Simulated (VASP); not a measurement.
# GaN (F-43m) in VASP: relaxation of cell and atoms with PBE

Aim: the relaxation of cell and atoms of GaN with PBE.

All numbers are computed with VASP 6.6.1; they aren't measurements. Logs are shortened: lines on timing, memory, paths and dates and some standing lists are left out, and cuts for length are marked.

**1. The cell of the first run**

It takes space group F-43m (No. 216, cubic). Conventional cell: a = 4.507 Å, b = 4.507 Å, c = 4.507 Å, α = 90.00°, β = 90.00°, γ = 90.00°. Within 2.6 Å of Ga (site symmetry -43m) lie 4 N at 1.95 Å. N (site symmetry -43m) has 4 Ga at 1.95 Å within 2.6 Å.

**2. Relaxation of cell and atoms, PBE**

INCAR

```
PREC = Accurate
ENCUT = 600
EDIFF = 1E-7
ISMEAR = 0
SIGMA = 0.02
LREAL = F
LASPH = T
NELM = 120
ALGO = Normal
ISIF = 3
LWAVE = F
LCHARG = F
GGA = PE
IBRION = 2
NSW = 100
EDIFFG = -0.002
GGA_COMPAT = F
NELMIN = 4
```

KPOINTS

```
regular mesh
0
Gamma
  10 10 10
```

POSCAR

```
GaN
1.0
    0.0000000000      2.2535006100      2.2535006100
    2.2535006100      0.0000000000      2.2535006100
    2.2535006100      2.2535006100      0.0000000000
Ga N
1 1
Direct
    0.0000000000      0.0000000000      0.0000000000
    0.7500000000      0.7500000000      0.7500000000
```

Potentials or basis: VASP PAW PBE potentials, release 64 (Ga_d, N).

On the command line:

```
$ cat potpaw_PBE.64/Ga_d/POTCAR potpaw_PBE.64/N/POTCAR > POTCAR
$ mpirun -np 1 vasp_std > vasp.out
```

OUTCAR:

```text
PREC = Accurate
   ENCUT = 600
   EDIFF = 1E-7
   ISMEAR = 0
   LREAL = F
   LASPH = T
   NELM = 120
   ISIF = 3
   GGA = PE
   IBRION = 2
   NSW = 100
   EDIFFG = -0.002
   NELMIN = 4

 ion  position               nearest neighbor table
   1  0.000  0.000  0.000-   2 1.95   2 1.95   2 1.95   2 1.95
   2  0.750  0.750  0.750-   1 1.95   1 1.95   1 1.95   1 1.95

  LATTYP: Found a face centered cubic cell.
 ALAT       =     4.5070012200

  Lattice vectors:

 A1 = (   0.0000000000,   2.2535006100,   2.2535006100)
 A2 = (   2.2535006100,   0.0000000000,   2.2535006100)
 A3 = (   2.2535006100,   2.2535006100,   0.0000000000)

Analysis of symmetry for initial positions (statically):
=====================================================================
 Subroutine PRICEL returns:
 Original cell was already a primitive cell.

 Routine SETGRP: Setting up the symmetry group for a
 face centered cubic supercell.

 Subroutine GETGRP returns: Found 24 space group operations
 (whereof 24 operations were pure point group operations)
 out of a pool of 48 trial point group operations.

The static configuration has the point symmetry T_d .

Analysis of symmetry for dynamics (positions and initial velocities):
=====================================================================
 Subroutine PRICEL returns:
 Original cell was already a primitive cell.

 Routine SETGRP: Setting up the symmetry group for a
 face centered cubic supercell.

 Subroutine GETGRP returns: Found 24 space group operations
 (whereof 24 operations were pure point group operations)
 out of a pool of 48 trial point group operations.

The dynamic configuration has the point symmetry T_d .

 Subroutine INISYM returns: Found 24 space group operations
 (whereof 24 operations are pure point group operations),
 and found     1 'primitive' translations

----------------------------------------------------------------------------------------

                                     Primitive cell

  volume of cell :      22.8877

  direct lattice vectors                    reciprocal lattice vectors
     0.000000000  2.253500610  2.253500610    -0.221877020  0.221877020  0.221877020
     2.253500610  0.000000000  2.253500610     0.221877020 -0.221877020  0.221877020
     2.253500610  2.253500610  0.000000000     0.221877020  0.221877020 -0.221877020

  length of vectors
     3.186931125  3.186931125  3.186931125     0.384302272  0.384302272  0.384302272

  position of ions in fractional coordinates (direct lattice)
     0.000000000  0.000000000  0.000000000
     0.750000000  0.750000000  0.750000000

  ion indices of the primitive-cell ions
   primitive index   ion index
                 1           1
                 2           2

----------------------------------------------------------------------------------------

 KPOINTS: regular mesh

Automatic generation of k-mesh.
 Grid dimensions read from file:
 generate k-points for:   10   10   10

 Generating k-lattice:

  Cartesian coordinates                     Fractional coordinates (reciprocal lattice)
    -0.022187702  0.022187702  0.022187702     0.100000000  0.000000000  0.000000000
     0.022187702 -0.022187702  0.022187702     0.000000000  0.100000000  0.000000000
     0.022187702  0.022187702 -0.022187702     0.000000000  0.000000000  0.100000000

  Length of vectors
     0.038430227  0.038430227  0.038430227

  Shift w.r.t. Gamma in fractional coordinates (k-lattice)
     0.000000000  0.000000000  0.000000000

 Subroutine IBZKPT returns following result:
 ===========================================

 Found     47 irreducible k-points:

 Following reciprocal coordinates:
            Coordinates               Weight
  0.000000  0.000000  0.000000      1.000000
  0.100000  0.000000  0.000000      8.000000
  0.200000  0.000000  0.000000      8.000000
  0.300000  0.000000  0.000000      8.000000
  0.400000  0.000000  0.000000      8.000000
  0.500000  0.000000  0.000000      4.000000
[... 16 lines left out ...]
  0.300000  0.300000  0.000000      6.000000
  0.400000  0.300000  0.000000     24.000000
 [... further k-points ...]
   k-points           NKPTS =     47   k-points in BZ     NKDIM =     47   number of bands    NBANDS=     13
   number of dos      NEDOS =    301   number of ions     NIONS =      2
   total plane-waves  NPLWV =  21952
   dimension x,y,z NGX =    28 NGY =   28 NGZ =   28
   dimension x,y,z NGXF=    56 NGYF=   56 NGZF=   56
   ions per type =               1   1
   NGX,Y,Z   is equivalent  to a cutoff of  14.61, 14.61, 14.61 a.u.
   NGXF,Y,Z  is equivalent  to a cutoff of  29.21, 29.21, 29.21 a.u.
 SYSTEM =  unknown system
   PREC   = accura    normal or accurate (medium, high low for compatibility)
   ISTART =      0    job   : 0-new  1-cont  2-samecut
   ICHARG =      2    charge: 1-file 2-atom 10-const
   ISPIN  =      1    spin polarized calculation?
   LNONCOLLINEAR =      F non collinear calculations
   LSORBIT =      F    spin-orbit coupling
   LASPH  =      T    aspherical Exc in radial PAW
   ENCUT  =  600.0 eV  44.10 Ry    6.64 a.u.   6.37  6.37  6.37*2*pi/ulx,y,z
   NELM   =    120;   NELMIN=  4; NELMDL= -5     # of ELM steps
   EDIFF  = 0.1E-06   stopping-criterion for ELM
   LREAL  =      F    real-space projection
   EDIFFG = -.2E-02   stopping-criterion for IOM
   NSW    =    100    number of steps for IOM
   IBRION =      2    ionic relax: 0-MD 1-quasi-New 2-CG
   NFREE  =      1    steps in history (QN), initial steepest desc. (CG)
   ISIF   =      3    stress and relaxation
   ISYM   =      2    0-nonsym 1-usesym 2-fastsym
   POTIM  = 0.5000    time-step for ionic-motion
   TEBEG  =    0.0;   TEEND  =   0.0 temperature during run
   PSTRESS=    0.0 pullay stress
   NELECT =      18.0000    total number of electrons
   NUPDOWN=      -1.0000    fix difference up-down
   EMIN   =  10.00;   EMAX   =-10.00  energy-range for DOS
   EFERMI =   0.00;   METHOD = LEGACY
   ISMEAR =     0;   SIGMA  =   0.02  broadening in eV -4-tet -1-fermi 0-gaus
   EFERMI_NEDOS =   21; number of points for ismear=-14 and -15
   IALGO  =     38    algorithm
   IMIX   =      4    mixing-type and parameters
     AMIX     =   0.40;   BMIX     =  1.00
     AMIX_MAG =   1.60;   BMIX_MAG =  1.00
  volume/ion in A,a.u.               =      11.44        77.23
  Fermi-wavevector in a.u.,A,eV,Ry     =   1.511117  2.855596 31.068543  2.283473
  Thomas-Fermi vector in A             =   2.621216
   LORBIT       =      0    0 simple, 1 ext, 2 COOP (PROOUT), +10 PAW based schemes
   GGA     = PE    functional components
   LHFCALC =     F    Hartree Fock is set to
   AEXX    =    0.0000 exact exchange contribution
   IVDW    =     0    specifies the selected vdW correction
   LEPSILON=     F    determine dielectric tensor
   LRPA    =     F    only Hartree local field effects (RPA)
 conjugate gradient relaxation of ions
 non-spin polarized calculation
 Gauss-broadening in eV      SIGMA  =   0.02
  energy-cutoff  :      600.00
  volume of cell :       22.89
 maximum number of plane-waves:       785
 NGX is ok and might be reduce to    28

--------------------------------------- Ionic step        1  -------------------------------------------

 number of electron      18.0000005 magnetization

 Free energy of the ion-electron system (eV)
  ---------------------------------------------------
  ext. energy  EPLUGINS =         0.00000000
  ---------------------------------------------------
  free energy    TOTEN  =       -12.14468310 eV

  energy without entropy =      -12.14468310  energy(sigma->0) =      -12.14468310

------------------------ aborting loop because EDIFF is reached ----------------------------------------

  FORCE on cell =-STRESS in cart. coord.  units (eV):
  Direction    XX          YY          ZZ          XY          YZ          ZX
  --------------------------------------------------------------------------------------
  -------------------------------------------------------------------------------------
  Total        0.7033083      0.7033083      0.7033083      0.0000000      0.0000000      0.0000000
  in kB       49.2326556     49.2326556     49.2326556      0.0000000      0.0000000      0.0000000
  external PRESSURE =      49.2326556 kB  Pullay stress =       0.0000000 kB

 VOLUME and BASIS-vectors are now :
 -----------------------------------------------------------------------------
  energy-cutoff  :      600.00
  volume of cell :       22.89
      direct lattice vectors                 reciprocal lattice vectors
     0.000000000  2.253500610  2.253500610    -0.221877020  0.221877020  0.221877020
     2.253500610  0.000000000  2.253500610     0.221877020 -0.221877020  0.221877020
     2.253500610  2.253500610  0.000000000     0.221877020  0.221877020 -0.221877020
[... 37 lines left out ...]
 POSITION                                       TOTAL-FORCE (eV/Angst)
 -----------------------------------------------------------------------------------
      0.00000      0.00000      0.00000        -0.000000      0.000000      0.000000
      3.43760      3.43760      3.43760         0.000000     -0.000000     -0.000000
 -----------------------------------------------------------------------------------
    total drift:                               -0.000000     -0.000000     -0.000000

  FREE ENERGIE OF THE ION-ELECTRON SYSTEM (eV)
  ---------------------------------------------------
  free  energy   TOTEN  =       -12.1475543083 eV

  energy  without entropy=      -12.1475543083  energy(sigma->0) =      -12.14755431

--------------------------------------- Ionic step        3  -------------------------------------------

 number of electron      18.0000002 magnetization

 Free energy of the ion-electron system (eV)
  ---------------------------------------------------
  ext. energy  EPLUGINS =         0.00000000
  ---------------------------------------------------
  free energy    TOTEN  =       -12.15415253 eV

  energy without entropy =      -12.15415253  energy(sigma->0) =      -12.15415253

 E-fermi :   5.1648     XC(G=0): -11.5217

 val. band max:        4.9886126895   @ k =   0.0000   0.0000   0.0000
 cond. band min:       6.5368606655   @ k =   0.0000   0.0000   0.0000
 fundamental gap:      1.5482479759
 Fermi energy:         5.1648322315

 k-point     1 :       0.0000    0.0000    0.0000
  band No.  band energies     occupation
      1     -10.7162      2.00000
      2      -8.4342      2.00000
      3      -8.4342      2.00000
      4      -8.4342      2.00000
      5      -8.1412      2.00000
      6      -8.1412      2.00000
      7       4.9886      2.00000
      8       4.9886      2.00000
      9       4.9886      2.00000
     10       6.5369      0.00000
     11      15.1196      0.00000
     12      15.1196      0.00000
     13      15.1196      0.00000

 k-point     2 :       0.1000    0.0000    0.0000
  band No.  band energies     occupation
      1     -10.6126      2.00000
      2      -8.4217      2.00000
      3      -8.4217      2.00000
      4      -8.3932      2.00000
      5      -8.1423      2.00000
      6      -8.1423      2.00000
      7       3.8780      2.00000
      8       4.8858      2.00000
      9       4.8858      2.00000
     10       7.4165      0.00000
     11      14.6240      0.00000
[... 339 lines left out ...]
 k-point    24 :       0.4000    0.3000    0.0000
  band No.  band energies     occupation
      1      -9.8381      2.00000
      2      -8.3103      2.00000
      3      -8.2277      2.00000
      4      -8.2276      2.00000
      5      -8.0852      2.00000
      6      -7.1845      2.00000
      7       0.0288      2.00000
      8       2.6000      2.00000
      9       2.9142      2.00000
     10       9.4036      0.00000
     11      11.9351      0.00000
     12      15.6607      0.00000
     13      17.6057      0.00000

 [... further k-points ...]

------------------------ aborting loop because EDIFF is reached ----------------------------------------

  FORCE on cell =-STRESS in cart. coord.  units (eV):
  Direction    XX          YY          ZZ          XY          YZ          ZX
  --------------------------------------------------------------------------------------
  -------------------------------------------------------------------------------------
  Total       -0.0025966     -0.0025966     -0.0025966      0.0000000      0.0000000      0.0000000
  in kB       -0.1768737     -0.1768737     -0.1768737      0.0000000      0.0000000      0.0000000
  external PRESSURE =      -0.1768737 kB  Pullay stress =       0.0000000 kB

 VOLUME and BASIS-vectors are now :
 -----------------------------------------------------------------------------
  energy-cutoff  :      600.00
  volume of cell :       23.52
      direct lattice vectors                 reciprocal lattice vectors
     0.000000000  2.274103358  2.274103358    -0.219866876  0.219866876  0.219866876
     2.274103358  0.000000000  2.274103358     0.219866876 -0.219866876  0.219866876
     2.274103358  2.274103358 -0.000000000     0.219866876  0.219866876 -0.219866876

 POSITION                                       TOTAL-FORCE (eV/Angst)
 -----------------------------------------------------------------------------------
      0.00000      0.00000      0.00000        -0.000000     -0.000000     -0.000000
      3.41116      3.41116      3.41116         0.000000      0.000000      0.000000
 -----------------------------------------------------------------------------------
    total drift:                               -0.000000     -0.000000     -0.000000

  FREE ENERGIE OF THE ION-ELECTRON SYSTEM (eV)
  ---------------------------------------------------
  free  energy   TOTEN  =       -12.1541525328 eV

  energy  without entropy=      -12.1541525328  energy(sigma->0) =      -12.15415253

 reached required accuracy - stopping structural energy minimisation
```

Wall time 46 s (1 thread of Intel Xeon 8481C, shared host); peak memory 0.17 GiB.

What came out:

```yaml
Free_energy: -12.1542 eV
Relaxed_volume: 11.76 Å³/atom
Relaxed_cell: a = 3.216 Å, b = 3.216 Å, c = 3.216 Å, α = 60.00°, β = 60.00°, γ = 60.00°
Space_group_after_relaxing_to_0.1_Å: F-43m (No. 216)
Energy_gained_by_relaxing: 4.7 meV/atom
Ionic_steps: 3
Pressure_after_relaxing: 0.0 GPa
Band_gap_on_the_k_mesh: 1.55 eV
```

The path:
| step | energy change (eV) | largest force (eV/Å) | pressure (GPa) | volume (Å³) |
| --- | --- | --- | --- | --- |
| 1 | 0.0000 | 0.0000 | 4.92 | 22.89 |
| 2 | -0.0029 | 0.0000 | -3.73 | 24.07 |
| 3 | -0.0095 | 0.0000 | -0.02 | 23.52 |

Final structure:
```
Ga N
1.0
     0.00000    2.27410    2.27410
     2.27410    0.00000    2.27410
     2.27410    2.27410    0.00000
Ga N
1 1
Direct
  0.00000 0.00000 0.00000
  0.75000 0.75000 0.75000
```

Levels at points of the mesh, in eV from the valence-band top:
```
           k point  band 7  band 8  band 9  band 10  band 11  band 12
(0.00, 0.00, 0.00)    0.00    0.00    0.00     1.55    10.13    10.13
(0.50, 0.00, 0.00)   -6.86   -0.93   -0.93     4.45     8.59    10.22
(0.50, 0.50, 0.00)   -6.01   -2.61   -2.61     3.34     6.50    11.52
```
